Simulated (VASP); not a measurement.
# Al15CdN16 (a cell with a defect) in VASP: a series of runs

Runs on Al15CdN16 (a cell with a defect). Level: PBE. Tasks: single point.

Program: VASP 6.6.1. These are calculated values, not measurements. Logs are shortened: lines on timing, memory, paths and dates and some standing lists are left out, and cuts for length are marked.

### Step 1. The cell of the first run

The cell holds a defect, 32 atoms: a = 6.260 Å, b = 6.260 Å, c = 10.035 Å, α = 90.00°, β = 90.00°, γ = 120.00°.

### Step 2. Single point, PBE

File INCAR:

```
SYSTEM = Al15CdN16
  ALGO = Normal
  EDIFF = 1E-6
  ENCUT = 520
  GGA = PE
  GGA_COMPAT = .FALSE.
  ISIF = 2
  ISMEAR = -1
  ISYM = -1
  LASPH = .TRUE.
  LCHARG = .FALSE.
  LREAL = Auto
  LWAVE = .FALSE.
  NBANDS = 90
  NELECT = 136.0
  NELM = 120
  PREC = Accurate
  SIGMA = 0.01
```

File KPOINTS:

```
explicit points
4
Reciprocal
  0.25000000   0.25000000   0.25000000 2
  0.25000000   0.25000000   0.75000000 2
  0.25000000   0.75000000   0.25000000 2
  0.25000000   0.75000000   0.75000000 2
```

File POSCAR:

```
Al15CdN16
1.0
    6.2595139128      0.0000000578      0.0000000000
   -3.1297570064      5.4208980350      0.0000000000
    0.0000000000      0.0000000000     10.0348065929
Al Cd N
15 1 16
Direct
    0.3355182113      0.1621615939      0.2444304888
    0.3343471824      0.1621384222      0.7534596487
    0.1636024066      0.3323923282      1.0001439504
    0.3390916439      0.6685247006      0.2444572899
    0.1660482158      0.8324239731      0.5020025635
    0.3367384014      0.6738507557      0.7549182463
    0.1617474123      0.8291543653      0.9997085713
    0.8269900161      0.1575764700      0.2452311114
    0.6673693482      0.3331644737      0.5023964258
    0.8230562263      0.1602880284      0.7551385250
    0.6652239513      0.3338694573      1.0003132863
    0.8343377301      0.6627954615      0.2498311131
    0.6709249883      0.8278019854      0.5039473130
    0.8325430387      0.6641010410      0.7514825160
    0.6667958981      0.8290763685      0.9998975744
    0.1601505708      0.3394452668      0.4969396857
    0.3478074521      0.1534030331      0.4318519098
    0.1664997638      0.3289423084      0.1920888652
    0.3287755018      0.1653179329      0.9425964056
    0.1639415363      0.3330472701      0.7136251929
    0.3610942566      0.7090925730      0.4326958122
    0.1668032374      0.8282211936      0.1878478586
    0.3316255031      0.6677697816      0.9430531674
    0.1672699124      0.8316465605      0.6908041394
    0.7888575178      0.1368778572      0.4331317337
    0.6693178173      0.3310535159      0.1881408306
    0.8279078749      0.1648754163      0.9437680309
    0.6655813815      0.3298461675      0.6910957442
    0.8353150488      0.6639867289      0.4406883136
    0.6704918860      0.8258600713      0.1869593141
    0.8305945190      0.6647453329      0.9392094270
    0.6671157723      0.8298324654      0.6927222438
```

Potentials or basis: VASP PAW PBE potentials, release 64 (Al, Cd, N).

Run with:

```
$ cat potpaw_PBE.64/Al/POTCAR potpaw_PBE.64/Cd/POTCAR potpaw_PBE.64/N/POTCAR > POTCAR
$ mpirun -np 1 vasp_std > vasp.out
```

OUTCAR:

```text
SYSTEM = Al15CdN16
   EDIFF = 1E-6
   ENCUT = 520
   GGA = PE
   ISIF = 2
   ISMEAR = -1
   ISYM = -1
   LASPH = .TRUE.
   LREAL = Auto
   NELECT = 136.0
   NELM = 120
   PREC = Accurate

 ion  position               nearest neighbor table
   1  0.336  0.162  0.244-  17 1.88  18 1.89  26 1.90  22 1.90  11 3.03   7 3.05   3 3.07   8 3.09
                             4 3.10  12 3.13  12 3.13   5 3.14   9 3.15   4 3.16   8 3.17  16 3.17
   2  0.334  0.162  0.753-  20 1.89  19 1.90  24 1.90  28 1.90  11 3.06   7 3.06   6 3.06  10 3.06
                             3 3.09   5 3.09   9 3.10  14 3.13  14 3.13  10 3.19   6 3.20  16 3.20
   3  0.164  0.332  0.000-  19 1.89  27 1.91  23 1.91  18 1.93   4 3.05   8 3.06   1 3.07  10 3.07
                             6 3.08   2 3.09   7 3.12  11 3.12  15 3.13  15 3.13  11 3.14   7 3.14
   4  0.339  0.669  0.244-  22 1.89  30 1.89  21 1.90  18 1.91  15 3.03   3 3.05   8 3.06   7 3.06
                            16 3.10   1 3.10  12 3.12  12 3.14   1 3.16   5 3.16  13 3.17   8 3.20
   5  0.166  0.832  0.502-  21 1.87  17 1.88  24 1.89  29 1.90  16 3.07  13 3.08  14 3.09   2 3.09
                             6 3.10  12 3.10   9 3.12   9 3.14   1 3.14   4 3.16  13 3.17  16 3.19
   6  0.337  0.674  0.755-  24 1.89  23 1.89  20 1.89  32 1.90   7 3.04  15 3.04  10 3.04   2 3.06
                             3 3.08   5 3.10  13 3.10  14 3.13  14 3.13  16 3.16   2 3.20  10 3.22
   7  0.162  0.829  1.000-  23 1.88  22 1.89  31 1.90  19 1.91   6 3.04   1 3.05   2 3.06  14 3.06
                             4 3.06  12 3.07  15 3.10  11 3.10   3 3.12   3 3.14  11 3.16  15 3.16
   8  0.827  0.158  0.245-  26 1.88  30 1.89  25 1.90  18 1.92  15 3.04   4 3.06   3 3.06  11 3.07
                             1 3.09  16 3.11  12 3.12  12 3.14  13 3.15   9 3.16   1 3.17   4 3.20
   9  0.667  0.333  0.502-  25 1.87  17 1.88  28 1.89  29 1.90  16 3.07  14 3.08  13 3.09   2 3.10
[... 17 lines left out ...]
  19  0.329  0.165  0.943-   3 1.89   2 1.90   7 1.91  11 1.91
  20  0.164  0.333  0.714-   2 1.89   6 1.89  10 1.89  16 2.18
  21  0.361  0.709  0.433-  13 1.84   5 1.87   4 1.90  16 2.11
  22  0.167  0.828  0.188-   4 1.89   7 1.89   1 1.90  12 1.91
[... 8 lines left out ...]
  31  0.831  0.665  0.939-  15 1.88  14 1.88   7 1.90  11 1.90
  32  0.667  0.830  0.693-  14 1.89  13 1.89   6 1.90  10 1.90

IMPORTANT INFORMATION: All symmetrisations will be switched off!
NOSYMM: (Re-)initialisation of all symmetry stuff for point group C_1.

----------------------------------------------------------------------------------------

                                     Primitive cell

  volume of cell :     340.5029

  direct lattice vectors                    reciprocal lattice vectors
     6.259513913  0.000000058  0.000000000     0.159756813  0.092235641  0.000000000
    -3.129757006  5.420898035  0.000000000    -0.000000002  0.184471279  0.000000000
     0.000000000  0.000000000 10.034806593     0.000000000  0.000000000  0.099653141

  length of vectors
[... 116 lines left out ...]
   EMIN   =  10.00;   EMAX   =-10.00  energy-range for DOS
   EFERMI =   0.00;   METHOD = LEGACY
   ISMEAR =    -1;   SIGMA  =   0.01  broadening in eV -4-tet -1-fermi 0-gaus
   EFERMI_NEDOS =   21; number of points for ismear=-14 and -15
   IALGO  =     38    algorithm
   IMIX   =      4    mixing-type and parameters
     AMIX     =   0.40;   BMIX     =  1.00
     AMIX_MAG =   1.60;   BMIX_MAG =  1.00
  volume/ion in A,a.u.               =      10.64        71.81
  Fermi-wavevector in a.u.,A,eV,Ry     =   1.205630  2.278311 19.776675  1.453545
  Thomas-Fermi vector in A             =   2.341321
   LORBIT       =      0    0 simple, 1 ext, 2 COOP (PROOUT), +10 PAW based schemes
   GGA     = PE    functional components
   LHFCALC =     F    Hartree Fock is set to
   AEXX    =    0.0000 exact exchange contribution
   IVDW    =     0    specifies the selected vdW correction
   LEPSILON=     F    determine dielectric tensor
   LRPA    =     F    only Hartree local field effects (RPA)
 non-spin polarized calculation
  energy-cutoff  :      520.00
  volume of cell :      340.50
 maximum number of plane-waves:      9165
 NGX is ok and might be reduce to    48

 number of electron     136.0000004 magnetization

 Free energy of the ion-electron system (eV)
  ---------------------------------------------------
  ext. energy  EPLUGINS =         0.00000000
  ---------------------------------------------------
  free energy    TOTEN  =      -234.77385662 eV

  energy without entropy =     -234.75897180  energy(sigma->0) =     -234.76641421

 E-fermi :   5.8527     XC(G=0): -10.9156

 val. band max:        5.8520342048   @ k =   0.2500   0.2500   0.2500
 cond. band min:       5.8541602126   @ k =   0.2500   0.7500   0.7500
 fundamental gap:      0.0021260079
 Fermi energy:         5.8527022911

 k-point     1 :       0.2500    0.2500    0.2500
  band No.  band energies     occupation
      1      -8.8179      2.00000
      2      -8.4181      2.00000
      3      -8.1968      2.00000
      4      -8.0251      2.00000
      5      -7.8439      2.00000
      6      -7.7272      2.00000
[... 321 lines left out ...]
     79      12.0936      0.00000
     80      12.2468      0.00000
 [bands above 80 left out]

------------------------ aborting loop because EDIFF is reached ----------------------------------------

  FORCE on cell =-STRESS in cart. coord.  units (eV):
  Direction    XX          YY          ZZ          XY          YZ          ZX
  --------------------------------------------------------------------------------------
  -------------------------------------------------------------------------------------
  Total        2.9622153      0.4524446      3.0901078     -2.3181818     -0.8639391      1.4498584
  in kB       13.9381889      2.1288992     14.5399649    -10.9078015     -4.0651152      6.8220565
  external PRESSURE =      10.2023510 kB  Pullay stress =       0.0000000 kB

 VOLUME and BASIS-vectors are now :
 -----------------------------------------------------------------------------
  energy-cutoff  :      520.00
  volume of cell :      340.50
      direct lattice vectors                 reciprocal lattice vectors
     6.259513913  0.000000058  0.000000000     0.159756813  0.092235641  0.000000000
    -3.129757006  5.420898035  0.000000000    -0.000000002  0.184471279  0.000000000
     0.000000000  0.000000000 10.034806593     0.000000000  0.000000000  0.099653141

 POSITION                                       TOTAL-FORCE (eV/Angst)
 -----------------------------------------------------------------------------------
      1.59265      0.87906      2.45281         0.106293     -0.100211     -0.045901
      1.58540      0.87894      7.56082        -0.152898      0.111868      0.031557
     -0.01624      1.80186      0.00144        -0.006465     -0.039873     -0.262370
      0.03023      3.62400      2.45308        -0.148752      0.027828     -0.245276
     -1.56590      4.51249      5.03750         0.029989      0.483573     -0.047623
     -0.00117      3.65288      7.57546         0.035650     -0.272810     -0.058847
[... 24 lines left out ...]
      3.11863      3.60352      9.42478         0.186361     -0.104645      0.066854
      1.57865      4.49844      6.95133        -0.174504      0.115958     -0.126749
 -----------------------------------------------------------------------------------
    total drift:                                0.006397     -0.005205      0.014448

  FREE ENERGIE OF THE ION-ELECTRON SYSTEM (eV)
  ---------------------------------------------------
  free  energy   TOTEN  =      -234.7738566202 eV

  energy  without entropy=     -234.7589717956  energy(sigma->0) =     -234.76641421
```

stdout:

```text
POSCAR found type information on POSCAR AlCdN
 POSCAR found :  3 types and      32 ions
 scaLAPACK will be used
 LDA part: xc-table for (Slater+PW92), standard interpolation
 POSCAR, INCAR and KPOINTS ok, starting setup
 FFT: planning ... GRIDC
 FFT: planning ... GRID_SOFT
 FFT: planning ... GRID
 WAVECAR not read
 entering main loop
 the old and the new charge density differ
 old charge density:   137.00000 new  136.00000
    0.355E+01
```

Run time: 3.5 min. Hardware: 1 thread of Intel Xeon 6975P-C (Granite Rapids), shared host; peak memory 0.47 GiB.

What came out:

```
Free energy   : -234.7739 eV
Largest force : 0.895 eV/Å
```

Forces on the atoms (eV/Å):
```
Al   0.106 -0.100 -0.046
Al  -0.153  0.112  0.032
Al  -0.006 -0.040 -0.262
Al  -0.149  0.028 -0.245
Al   0.030  0.484 -0.048
Al   0.036 -0.273 -0.059
Al  -0.130  0.255 -0.079
Al  -0.007  0.077 -0.353
Al  -0.420 -0.236 -0.040
Al   0.266  0.103 -0.004
Al  -0.207 -0.028 -0.175
Al   0.268 -0.094 -0.282
Al   0.554 -0.385  0.589
Al   0.182 -0.092 -0.033
Al  -0.117  0.112 -0.222
Cd   0.479 -0.328  0.357
N    0.282 -0.245  0.277
N   -0.212  0.158  0.194
N    0.329 -0.112  0.224
N    0.205 -0.159  0.218
N   -0.663  0.094 -0.488
N   -0.197  0.000  0.165
N    0.200 -0.121  0.195
N   -0.154  0.055  0.017
N   -0.398  0.611 -0.450
N   -0.143  0.126  0.156
N    0.196 -0.138  0.110
N   -0.146  0.093  0.004
N    0.150 -0.098  0.096
N   -0.190  0.131  0.211
N    0.186 -0.105  0.067
N   -0.175  0.116 -0.127
```

Caveat: the cell carries a net charge on a neutralising background, which shifts energy and pressure; the cell is charged against a uniform background, so pressure and absolute levels hang on convention.

(Part 1 of 2 ends here.)
